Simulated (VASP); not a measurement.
# CoSi2 (I4/mmm) in VASP: notebook

The runs below take CoSi2 through single point, with PBE.

Everything below comes from runs of VASP 6.6.1. Logs are shortened: lines on timing, memory, paths and dates and some standing lists are left out, and cuts for length are marked.

**1. The cell of the first run**

It takes space group I4/mmm (No. 139, tetragonal). The conventional cell has a = 3.980 Å, b = 3.980 Å, c = 5.226 Å, α = 90.00°, β = 90.00°, γ = 90.00°. Co (site symmetry 4/mmm) has 8 Si at 2.38 Å within 3.1 Å. Within 3.1 Å of Si (site symmetry -4m2) lie 4 Co at 2.38 Å and 6 Si at 2.61 to 2.81 Å.

**2. Single point, PBE (strain +0.050 along x and y, -0.025 along z)**

INCAR

```
PREC     = Accurate       # precision mode
ENCUT    = 520            # plane-wave cutoff, eV
EDIFF    = 1E-6           # SCF threshold, eV
ISMEAR   = 0              # smearing method
SIGMA    = 0.15           # smearing width, eV
LREAL    = False          # projectors in reciprocal space
LASPH    = True           # aspherical terms in the spheres
NELM     = 60             # most SCF steps
ALGO     = Normal         # electronic algorithm
ISIF     = 2              # what is computed and relaxed
LWAVE    = False          # write WAVECAR
LCHARG   = False          # write CHGCAR
GGA      = PE             # functional
NBANDS   = 16             # bands
```

KPOINTS

```
Automatic mesh
0
Gamma
  16 16 16
```

POSCAR

```
CoSi2
1.0
    0.0000000000      2.8139360127      2.6129405832
    2.8139360127      0.0000000000      2.6129405832
    2.8139360127      2.8139360127      0.0000000000
Co Si
1 2
Direct
    0.0000000000      0.0000000000      0.0000000000
    0.2500000000      0.2500000000      0.2500000000
    0.7500000000      0.7500000000      0.7500000000
```

Potentials or basis: VASP PAW PBE potentials, release 64 (Co, Si).

Launch:

```bash
> cat potpaw_PBE.64/Co/POTCAR potpaw_PBE.64/Si/POTCAR > POTCAR
> mpirun -np 1 vasp_std > vasp.out
```

OUTCAR:

```text
PREC = Accurate
   ENCUT = 520
   EDIFF = 1E-6
   ISMEAR = 0
   LREAL = False
   LASPH = True
   NELM = 60
   ISIF = 2
   GGA = PE

 ion  position               nearest neighbor table
   1  0.000  0.000  0.000-   3 2.38   3 2.38   3 2.38   2 2.38   2 2.38   2 2.38   3 2.38   2 2.38

   2  0.250  0.250  0.250-   1 2.38   1 2.38   1 2.38   1 2.38   3 2.61   3 2.61   3 2.81   3 2.81
                             3 2.81   3 2.81
   3  0.750  0.750  0.750-   1 2.38   1 2.38   1 2.38   1 2.38   2 2.61   2 2.61   2 2.81   2 2.81
                             2 2.81   2 2.81

  LATTYP: Found a body centered tetragonal cell.
 ALAT       =     3.9795064728
 C/A-ratio  =     1.3131983079

  Lattice vectors:

 A1 = (   0.0000000000,  -2.8139360127,  -2.6129405832)
 A2 = (   0.0000000000,   2.8139360127,  -2.6129405832)
 A3 = (   2.8139360127,   0.0000000000,   2.6129405832)

Analysis of symmetry for initial positions (statically):
=====================================================================
 Subroutine PRICEL returns:
 Original cell was already a primitive cell.

 Routine SETGRP: Setting up the symmetry group for a
 body centered tetragonal supercell.

 Subroutine GETGRP returns: Found 16 space group operations
 (whereof 16 operations were pure point group operations)
 out of a pool of 16 trial point group operations.

The static configuration has the point symmetry D_4h.

Analysis of symmetry for dynamics (positions and initial velocities):
=====================================================================
 Subroutine PRICEL returns:
 Original cell was already a primitive cell.

 Routine SETGRP: Setting up the symmetry group for a
 body centered tetragonal supercell.

 Subroutine GETGRP returns: Found 16 space group operations
 (whereof 16 operations were pure point group operations)
 out of a pool of 16 trial point group operations.

The dynamic configuration has the point symmetry D_4h.

 Subroutine INISYM returns: Found 16 space group operations
 (whereof 16 operations are pure point group operations),
 and found     1 'primitive' translations

----------------------------------------------------------------------------------------

                                     Primitive cell

  volume of cell :      41.3798

  direct lattice vectors                    reciprocal lattice vectors
     0.000000000  2.813936013  2.612940583    -0.177687054  0.177687054  0.191355289
[... 85 lines left out ...]
   LASPH  =      T    aspherical Exc in radial PAW
   ENCUT  =  520.0 eV  38.22 Ry    6.18 a.u.   7.14  7.14  7.40*2*pi/ulx,y,z
   NELM   =     60;   NELMIN=  2; NELMDL= -5     # of ELM steps
   EDIFF  = 0.1E-05   stopping-criterion for ELM
   LREAL  =      F    real-space projection
   EDIFFG = 0.1E-04   stopping-criterion for IOM
   NSW    =      0    number of steps for IOM
   IBRION =     -1    ionic relax: 0-MD 1-quasi-New 2-CG
   NFREE  =      0    steps in history (QN), initial steepest desc. (CG)
   ISIF   =      2    stress and relaxation
   ISYM   =      2    0-nonsym 1-usesym 2-fastsym
   POTIM  = 0.5000    time-step for ionic-motion
   TEBEG  =    0.0;   TEEND  =   0.0 temperature during run
   PSTRESS=    0.0 pullay stress
   NELECT =      17.0000    total number of electrons
   NUPDOWN=      -1.0000    fix difference up-down
   EMIN   =  10.00;   EMAX   =-10.00  energy-range for DOS
   EFERMI =   0.00;   METHOD = LEGACY
   ISMEAR =     0;   SIGMA  =   0.15  broadening in eV -4-tet -1-fermi 0-gaus
   EFERMI_NEDOS =   21; number of points for ismear=-14 and -15
   IALGO  =     38    algorithm
   IMIX   =      4    mixing-type and parameters
     AMIX     =   0.40;   BMIX     =  1.00
     AMIX_MAG =   1.60;   BMIX_MAG =  1.00
  volume/ion in A,a.u.               =      13.79        93.08
  Fermi-wavevector in a.u.,A,eV,Ry     =   1.217013  2.299821 20.151863  1.481120
  Thomas-Fermi vector in A             =   2.352347
   LORBIT       =      0    0 simple, 1 ext, 2 COOP (PROOUT), +10 PAW based schemes
   GGA     = PE    functional components
   LHFCALC =     F    Hartree Fock is set to
   AEXX    =    0.0000 exact exchange contribution
   IVDW    =     0    specifies the selected vdW correction
   LEPSILON=     F    determine dielectric tensor
   LRPA    =     F    only Hartree local field effects (RPA)
 non-spin polarized calculation
 Gauss-broadening in eV      SIGMA  =   0.15
  energy-cutoff  :      520.00
  volume of cell :       41.38
 maximum number of plane-waves:      1137
 NGX is ok and might be reduce to    30
   NGX = 15   NGY = 15   NGZ = 15

 number of electron      16.9999998 magnetization

 Free energy of the ion-electron system (eV)
  ---------------------------------------------------
  ext. energy  EPLUGINS =         0.00000000
  ---------------------------------------------------
  free energy    TOTEN  =       -19.15478366 eV

  energy without entropy =      -19.14143703  energy(sigma->0) =      -19.14811035

 E-fermi :   9.1020     XC(G=0): -11.4087

 val. band max:        9.0959988534   @ k =   0.5000   0.2500   0.1250
 cond. band min:       9.1032718842   @ k =   0.3125   0.0625   0.1250
 fundamental gap:      0.0072730308
 Fermi energy:         9.1020012282

 k-point     1 :       0.0000    0.0000    0.0000
  band No.  band energies     occupation
      1      -3.4652      2.00000
      2       5.1299      2.00000
      3       5.5039      2.00000
      4       5.5039      2.00000
      5       7.2907      2.00000
      6       7.5850      2.00000
[... 433 lines left out ...]
      3       5.1594      2.00000
      4       5.5771      2.00000
      5       7.2028      2.00000
      6       7.5657      2.00000
[... 8 lines left out ...]
     15      14.5488      0.00000
     16      16.3357      0.00000

 [... further k-points ...]
[... 5 lines left out ...]
  --------------------------------------------------------------------------------------
  -------------------------------------------------------------------------------------
  Total       -3.3288608     -3.3288608     -1.6693790      0.0000000      0.0000000      0.0000000
  in kB     -128.8897111   -128.8897111    -64.6364583      0.0000000      0.0000000      0.0000000
  external PRESSURE =    -107.4719601 kB  Pullay stress =       0.0000000 kB

 VOLUME and BASIS-vectors are now :
 -----------------------------------------------------------------------------
  energy-cutoff  :      520.00
  volume of cell :       41.38
      direct lattice vectors                 reciprocal lattice vectors
     0.000000000  2.813936013  2.612940583    -0.177687054  0.177687054  0.191355289
     2.813936013  0.000000000  2.612940583     0.177687054 -0.177687054  0.191355289
     2.813936013  2.813936013  0.000000000     0.177687054  0.177687054 -0.191355289

 POSITION                                       TOTAL-FORCE (eV/Angst)
 -----------------------------------------------------------------------------------
      0.00000      0.00000      0.00000        -0.000000      0.000000      0.000000
      1.40697      1.40697      1.30647         0.000000     -0.000000      0.000000
      4.22090      4.22090      3.91941        -0.000000     -0.000000     -0.000000
 -----------------------------------------------------------------------------------
    total drift:                                0.000000     -0.000000     -0.000000

  FREE ENERGIE OF THE ION-ELECTRON SYSTEM (eV)
  ---------------------------------------------------
  free  energy   TOTEN  =       -19.1547836593 eV

  energy  without entropy=      -19.1414370348  energy(sigma->0) =      -19.14811035
```

OSZICAR:

```text
N       E                     dE             d eps       ncg     rms          rms(c)
DAV:   1     0.587100415699E+02    0.58710E+02   -0.67322E+03 11240   0.997E+02
DAV:   2    -0.175184482527E+02   -0.76228E+02   -0.67770E+02 12496   0.196E+02
DAV:   3    -0.205654137680E+02   -0.30470E+01   -0.29886E+01 14600   0.436E+01
DAV:   4    -0.206200444392E+02   -0.54631E-01   -0.54592E-01 13784   0.566E+00
DAV:   5    -0.206216813636E+02   -0.16369E-02   -0.16368E-02 14744   0.991E-01    0.138E+01
DAV:   6    -0.256928895936E+02   -0.50712E+01   -0.28149E+01 11808   0.109E+02    0.211E+01
DAV:   7    -0.191716781208E+02    0.65212E+01   -0.12803E+01 14080   0.849E+01    0.289E+00
DAV:   8    -0.191918715718E+02   -0.20193E-01   -0.10364E+00 14512   0.800E+00    0.208E+00
DAV:   9    -0.191556479653E+02    0.36224E-01   -0.12774E-01 12920   0.618E+00    0.568E-01
DAV:  10    -0.191552429029E+02    0.40506E-03   -0.10840E-02 15552   0.192E+00    0.236E-01
DAV:  11    -0.191547411289E+02    0.50177E-03   -0.17481E-03 14504   0.777E-01    0.481E-02
DAV:  12    -0.191547951425E+02   -0.54014E-04   -0.19023E-04 15520   0.114E-01    0.320E-02
DAV:  13    -0.191547835897E+02    0.11553E-04   -0.22583E-05 15616   0.849E-02    0.107E-02
DAV:  14    -0.191547836593E+02   -0.69603E-07   -0.26503E-06 12512   0.132E-02
   1 F= -.19154784E+02 E0= -.19148110E+02  d E =-.133466E-01
```

It took 5.7 min on 1 thread of Intel Xeon 8259CL, shared host; peak memory 0.35 GiB.

What came out:

```
Free energy            : -19.1548 eV
Pressure               : -10.7 GPa
Band gap on the k mesh : zero (an odd number of electrons rules out a gap without spin polarisation)
```

Levels at points of the mesh, in eV from the Fermi level:
```tsv
k point	band 7	band 8	band 9	band 10	band 11	band 12
(0.00, 0.00, 0.00)	0.11	2.52	3.12	3.12	3.44	3.44
(0.50, 0.00, 0.00)	-1.40	-0.67	-0.27	2.61	2.95	3.11
(0.50, 0.50, 0.00)	-1.69	-1.53	-1.21	1.01	2.65	8.63
(0.50, 0.00, 0.50)	-1.78	-1.60	-1.12	1.44	3.04	7.91
```

Caveat: the cell differs from its parent crystal (strain +0.050 along x and y, -0.025 along z); the cell stands under tension; the run has no spin polarisation.

**3. Single point, PBE (strain +0.050 along x and y, +0.000 along z)**

INCAR

```
SYSTEM = CoSi2
ALGO = Normal
EDIFF = 1E-6
ENCUT = 520
GGA = PE
ISIF = 2
ISMEAR = 0
LASPH = .TRUE.
LCHARG = .TRUE.
LELF = .TRUE.
LREAL = .FALSE.
LVHAR = .TRUE.
LWAVE = .FALSE.
NBANDS = 16
NELM = 80
PREC = Accurate
SIGMA = 0.15
```

KPOINTS

```
k-points
0
G
  16 16 16
  0 0 0
```

POSCAR

```
CoSi2
1.0
    0.0000000000      2.8139360127      2.6799390597
    2.8139360127      0.0000000000      2.6799390597
    2.8139360127      2.8139360127      0.0000000000
Co Si
1 2
Direct
    0.0000000000      0.0000000000      0.0000000000
    0.2500000000      0.2500000000      0.2500000000
    0.7500000000      0.7500000000      0.7500000000
```

Potentials or basis: VASP PAW PBE potentials, release 64 (Co, Si).

Launch:

```bash
> cat potpaw_PBE.64/Co/POTCAR potpaw_PBE.64/Si/POTCAR > POTCAR
> mpirun -np 1 vasp_std > vasp.out
```

Wall time 5.7 min (1 thread of Intel Xeon 8259CL, shared host); peak memory 0.35 GiB.

The run converged. Its results:

```yaml
Free_energy: -19.0955 eV
Pressure: -13.8 GPa
Band_gap_on_the_k_mesh: zero (an odd number of electrons rules out a gap without spin polarisation)
```

Stress tensor (GPa, compression positive):
```
-14.98   0.00   0.00
  0.00 -14.98   0.00
  0.00   0.00 -11.38
```

Levels at points of the mesh, in eV from the Fermi level:
```tsv
k point	band 6	band 7	band 8	band 9	band 10	band 11	band 12	band 13
(0.00, 0.00, 0.00)	-1.50	-0.13	2.65	3.21	3.21	3.25	3.25	3.78
(0.50, 0.00, 0.00)	-1.36	-1.35	-0.56	-0.28	2.44	3.00	3.08	3.74
(0.50, 0.50, 0.00)	-1.65	-1.65	-1.52	-1.15	1.03	2.73	8.52	8.52
(0.50, 0.00, 0.50)	-1.83	-1.68	-1.59	-1.09	1.29	2.98	8.02	8.35
```

Caveat: the cell differs from its parent crystal (strain +0.050 along x and y, +0.000 along z); the cell stands under tension; the run has no spin polarisation. Spin polarisation is off, so any magnetic state and its effect on volume and gap are missing.
